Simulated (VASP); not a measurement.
# Sb in VASP: single point with LDA

Aim: the single point of Sb with LDA.

Everything below comes from runs of VASP 6.6.1. Logs are shortened: lines on timing, memory, paths and dates and some standing lists are left out, and cuts for length are marked.

## Step 1: The cell of the first run

The cell holds a slab with vacuum, 2 atoms: a = 3.979 Å, b = 3.979 Å, c = 20.330 Å, α = 90.00°, β = 90.00°, γ = 120.00°.

## Step 2: Single point, LDA

File INCAR:

```
PREC = Accurate
ENCUT = 400
EDIFF = 1E-6
ISMEAR = 0
SIGMA = 0.04
LREAL = False
LASPH = True
NELM = 120
ALGO = Normal
ISIF = 2
LWAVE = False
LCHARG = False
LDIPOL = True
IDIPOL = 3
DIPOL = 0.5 0.5 0.592
GGA = CA
NBANDS = 12
GGA_COMPAT = False
NELMDL = -8
```

File KPOINTS:

```
Automatic mesh
0
Gamma
  12 12 1
```

File POSCAR:

```
Sb
1.0
    3.9786210930      0.0000000000      0.0000000000
   -1.9893105465      3.4455869386      0.0000000000
    0.0000000000      0.0000000000     20.3300000000
Sb
2
Direct
    0.3333333333      0.6666666667      0.5512437817
    0.6666666667      0.3333333333      0.6324183793
```

Potentials or basis: VASP PAW LDA potentials, release 64 (Sb).

Started as:

```sh
$ cat potpaw_LDA.64/Sb/POTCAR > POTCAR
$ mpirun -np 1 vasp_std > vasp.out
```

OUTCAR:

```text
PREC = Accurate
   ENCUT = 400
   EDIFF = 1E-6
   ISMEAR = 0
   LREAL = False
   LASPH = True
   NELM = 120
   ISIF = 2
   GGA = CA
   NELMDL = -8

 ion  position               nearest neighbor table
   1  0.333  0.667  0.551-   2 2.83   2 2.83   2 2.83
   2  0.667  0.333  0.632-   1 2.83   1 2.83   1 2.83

  LATTYP: Found a hexagonal cell.
 ALAT       =     3.9786210930
 C/A-ratio  =     5.1098105411

  Lattice vectors:

 A1 = (   3.9786210930,   0.0000000000,   0.0000000000)
 A2 = (  -1.9893105465,   3.4455869386,   0.0000000000)
 A3 = (   0.0000000000,   0.0000000000,  20.3300000000)

Analysis of symmetry for initial positions (statically):
=====================================================================
 Subroutine PRICEL returns:
 Original cell was already a primitive cell.

 Routine SETGRP: Setting up the symmetry group for a
 hexagonal supercell.

 Subroutine GETGRP returns: Found 12 space group operations
 (whereof  6 operations were pure point group operations)
 out of a pool of 24 trial point group operations.

The static configuration has the point symmetry C_3v.
 The point group associated with its full space group is D_3d.

Analysis of symmetry for dynamics (positions and initial velocities):
=====================================================================
 Subroutine PRICEL returns:
 Original cell was already a primitive cell.

 Routine SETGRP: Setting up the symmetry group for a
 hexagonal supercell.

 Subroutine GETGRP returns: Found 12 space group operations
 (whereof  6 operations were pure point group operations)
 out of a pool of 24 trial point group operations.

The dynamic configuration has the point symmetry C_3v.
 The point group associated with its full space group is D_3d.

 Subroutine INISYM returns: Found 12 space group operations
 (whereof  6 operations are pure point group operations),
 and found     1 'primitive' translations

----------------------------------------------------------------------------------------

                                     Primitive cell

  volume of cell :     278.6976

  direct lattice vectors                    reciprocal lattice vectors
     3.978621093  0.000000000  0.000000000     0.251343362  0.145113157  0.000000000
    -1.989310547  3.445586939  0.000000000     0.000000000  0.290226315  0.000000000
     0.000000000  0.000000000 20.330000000     0.000000000  0.000000000  0.049188392

  length of vectors
     3.978621093  3.978621093 20.330000000     0.290226315  0.290226315  0.049188392

  position of ions in fractional coordinates (direct lattice)
     0.333333333  0.666666667  0.551243782
     0.666666667  0.333333333  0.632418379

  ion indices of the primitive-cell ions
   primitive index   ion index
                 1           1
                 2           2

----------------------------------------------------------------------------------------

 KPOINTS: Automatic mesh

Automatic generation of k-mesh.
 Grid dimensions read from file:
 generate k-points for:   12   12    1

 Generating k-lattice:

  Cartesian coordinates                     Fractional coordinates (reciprocal lattice)
     0.020945280  0.012092763  0.000000000     0.083333333 -0.000000000  0.000000000
     0.000000000  0.024185526  0.000000000     0.000000000  0.083333333  0.000000000
     0.000000000  0.000000000  0.049188392     0.000000000  0.000000000  1.000000000

  Length of vectors
     0.024185526  0.024185526  0.049188392

  Shift w.r.t. Gamma in fractional coordinates (k-lattice)
     0.000000000  0.000000000  0.000000000

 Subroutine IBZKPT returns following result:
 ===========================================

 Found     19 irreducible k-points:

 Following reciprocal coordinates:
            Coordinates               Weight
  0.000000  0.000000  0.000000      1.000000
  0.083333  0.000000  0.000000      6.000000
  0.166667  0.000000  0.000000      6.000000
  0.250000 -0.000000  0.000000      6.000000
  0.333333 -0.000000  0.000000      6.000000
  0.416667  0.000000  0.000000      6.000000
[... 11 lines left out ...]
  0.333333  0.250000  0.000000     12.000000
  0.333333  0.333333  0.000000      2.000000
   k-points           NKPTS =     19   k-points in BZ     NKDIM =     19   number of bands    NBANDS=     12
   number of dos      NEDOS =    301   number of ions     NIONS =      2
   total plane-waves  NPLWV = 109760
   dimension x,y,z NGX =    28 NGY =   28 NGZ =  140
   dimension x,y,z NGXF=    56 NGYF=   56 NGZF=  280
   ions per type =               2
   NGX,Y,Z   is equivalent  to a cutoff of  11.70, 11.70, 11.45 a.u.
   NGXF,Y,Z  is equivalent  to a cutoff of  23.40, 23.40, 22.90 a.u.
 SYSTEM =  unknown system
   PREC   = accura    normal or accurate (medium, high low for compatibility)
   ISTART =      0    job   : 0-new  1-cont  2-samecut
   ICHARG =      2    charge: 1-file 2-atom 10-const
   ISPIN  =      1    spin polarized calculation?
   LNONCOLLINEAR =      F non collinear calculations
   LSORBIT =      F    spin-orbit coupling
   LASPH  =      T    aspherical Exc in radial PAW
   ENCUT  =  400.0 eV  29.40 Ry    5.42 a.u.   6.49  6.49 33.15*2*pi/ulx,y,z
   NELM   =    120;   NELMIN=  2; NELMDL= -8     # of ELM steps
   EDIFF  = 0.1E-05   stopping-criterion for ELM
   LREAL  =      F    real-space projection
   EDIFFG = 0.1E-04   stopping-criterion for IOM
   NSW    =      0    number of steps for IOM
   IBRION =     -1    ionic relax: 0-MD 1-quasi-New 2-CG
   NFREE  =      0    steps in history (QN), initial steepest desc. (CG)
   ISIF   =      2    stress and relaxation
   ISYM   =      2    0-nonsym 1-usesym 2-fastsym
   POTIM  = 0.5000    time-step for ionic-motion
   TEBEG  =    0.0;   TEEND  =   0.0 temperature during run
   PSTRESS=    0.0 pullay stress
   NELECT =      10.0000    total number of electrons
   NUPDOWN=      -1.0000    fix difference up-down
   EMIN   =  10.00;   EMAX   =-10.00  energy-range for DOS
   EFERMI =   0.00;   METHOD = LEGACY
   ISMEAR =     0;   SIGMA  =   0.04  broadening in eV -4-tet -1-fermi 0-gaus
   EFERMI_NEDOS =   21; number of points for ismear=-14 and -15
   IALGO  =     38    algorithm
   IMIX   =      4    mixing-type and parameters
     AMIX     =   0.40;   BMIX     =  1.00
     AMIX_MAG =   1.60;   BMIX_MAG =  1.00
  volume/ion in A,a.u.               =     139.35       940.37
  Fermi-wavevector in a.u.,A,eV,Ry     =   0.539963  1.020382  3.966911  0.291560
  Thomas-Fermi vector in A             =   1.566880
   LORBIT       =      0    0 simple, 1 ext, 2 COOP (PROOUT), +10 PAW based schemes
   GGA     = CA    functional components
   LHFCALC =     F    Hartree Fock is set to
   AEXX    =    0.0000 exact exchange contribution
   IVDW    =     0    specifies the selected vdW correction
   LEPSILON=     F    determine dielectric tensor
   LRPA    =     F    only Hartree local field effects (RPA)
 non-spin polarized calculation
 Gauss-broadening in eV      SIGMA  =   0.04
  energy-cutoff  :      400.00
  volume of cell :      278.70
 maximum number of plane-waves:      5143
 NGX is ok and might be reduce to    28

 dipolmoment           0.000000      0.000000      0.000003 electrons x Angstroem

 number of electron      10.0000000 magnetization

 dipolmoment           0.000000      0.000000     -0.000002 electrons x Angstroem

 Free energy of the ion-electron system (eV)
  ---------------------------------------------------
  ext. energy  EPLUGINS =         0.00000000
  ---------------------------------------------------
  free energy    TOTEN  =        -9.12891482 eV

  energy without entropy =       -9.12891482  energy(sigma->0) =       -9.12891482

 E-fermi :  -2.1695     XC(G=0):  -2.7872

 val. band max:       -2.3333644946   @ k =   0.0000   0.0000   0.0000
 cond. band min:      -1.3565676053   @ k =   0.3333  -0.0000   0.0000
 fundamental gap:      0.9767968893
 Fermi energy:        -2.1695112088

 k-point     1 :       0.0000    0.0000    0.0000
  band No.  band energies     occupation
      1     -14.3227      2.00000
      2      -9.0364      2.00000
      3      -3.3942      2.00000
      4      -2.3334      2.00000
      5      -2.3334      2.00000
      6      -0.6272      0.00000
      7       0.4852      0.00000
      8       0.4852      0.00000
      9       1.8529      0.00000
     10       2.1901      0.00000
     11       2.9574      0.00000
     12       3.4582      0.00000

 k-point     2 :       0.0833    0.0000    0.0000
  band No.  band energies     occupation
      1     -14.2410      2.00000
      2      -9.0156      2.00000
      3      -3.3466      2.00000
      4      -3.1544      2.00000
      5      -2.5310      2.00000
      6      -0.1661      0.00000
      7       0.4177      0.00000
      8       0.6673      0.00000
      9       1.9775      0.00000
     10       2.2759      0.00000
     11       3.0365      0.00000
     12       3.5491      0.00000

 k-point     3 :       0.1667    0.0000    0.0000
  band No.  band energies     occupation
      1     -13.9984      2.00000
      2      -8.9886      2.00000
      3      -4.3859      2.00000
      4      -3.2333      2.00000
      5      -2.9623      2.00000
      6      -0.6555      0.00000
      7       1.0006      0.00000
      8       1.0484      0.00000
      9       2.2334      0.00000
     10       2.5443      0.00000
     11       3.2436      0.00000
     12       3.7733      0.00000
[... 211 lines left out ...]
 k-point    18 :       0.3333    0.2500    0.0000
  band No.  band energies     occupation
      1     -11.7362      2.00000
      2     -10.6683      2.00000
      3      -6.1707      2.00000
      4      -4.8669      2.00000
      5      -4.0944      2.00000
      6      -1.0439      0.00000
      7       0.6373      0.00000
      8       1.2664      0.00000
      9       3.8534      0.00000
     10       4.2906      0.00000
     11       4.7681      0.00000
     12       5.2629      0.00000

 k-point    19 :       0.3333    0.3333    0.0000
  band No.  band energies     occupation
      1     -11.1855      2.00000
      2     -11.1855      2.00000
      3      -6.3695      2.00000
      4      -4.4645      2.00000
      5      -4.4645      2.00000
      6      -1.2811      0.00000
      7       1.0695      0.00000
      8       1.0695      0.00000
      9       4.0159      0.00000
     10       5.0583      0.00000
     11       5.0583      0.00000
     12       5.4667      0.00000

------------------------ aborting loop because EDIFF is reached ----------------------------------------

 vacuum level on the upper side and lower side of the slab       (xc-potential included)        -0.116        -0.118

  FORCE on cell =-STRESS in cart. coord.  units (eV):
  Direction    XX          YY          ZZ          XY          YZ          ZX
  --------------------------------------------------------------------------------------
  -------------------------------------------------------------------------------------
  Total        0.2682042      0.2682042      0.0091387      0.0000000      0.0000000      0.0000000
  in kB        1.5418531      1.5418531      0.0525365      0.0000000      0.0000000      0.0000000
  external PRESSURE =       1.0454142 kB  Pullay stress =       0.0000000 kB

 VOLUME and BASIS-vectors are now :
 -----------------------------------------------------------------------------
  energy-cutoff  :      400.00
  volume of cell :      278.70
      direct lattice vectors                 reciprocal lattice vectors
     3.978621093  0.000000000  0.000000000     0.251343362  0.145113157  0.000000000
    -1.989310547  3.445586939  0.000000000     0.000000000  0.290226315  0.000000000
     0.000000000  0.000000000 20.330000000     0.000000000  0.000000000  0.049188392

 POSITION                                       TOTAL-FORCE (eV/Angst)
 -----------------------------------------------------------------------------------
     -0.00000      2.29706     11.20679         0.000000      0.000000     -0.008673
      1.98931      1.14853     12.85707        -0.000000     -0.000000      0.008673
 -----------------------------------------------------------------------------------
    total drift:                                0.000000     -0.000000     -0.000009

  FREE ENERGIE OF THE ION-ELECTRON SYSTEM (eV)
  ---------------------------------------------------
  free  energy   TOTEN  =        -9.1289148170 eV

  energy  without entropy=       -9.1289148170  energy(sigma->0) =       -9.12891482

 vacuum level on the upper side and lower side of the slab         2.426         2.424
```

It took 75 s on 1 thread of Intel Xeon 8481C, shared host; peak memory 0.25 GiB.

What came out:

```
Free energy            : -9.1289 eV
Largest force          : 0.009 eV/Å
Band gap on the k mesh : 0.98 eV (least direct gap 1.71 eV)
```

Forces on the atoms (eV/Å):
```
Sb   0.000  0.000 -0.009
Sb   0.000  0.000  0.009
```

Caveat: spin-orbit coupling is left out, which moves the levels of the heavy elements.
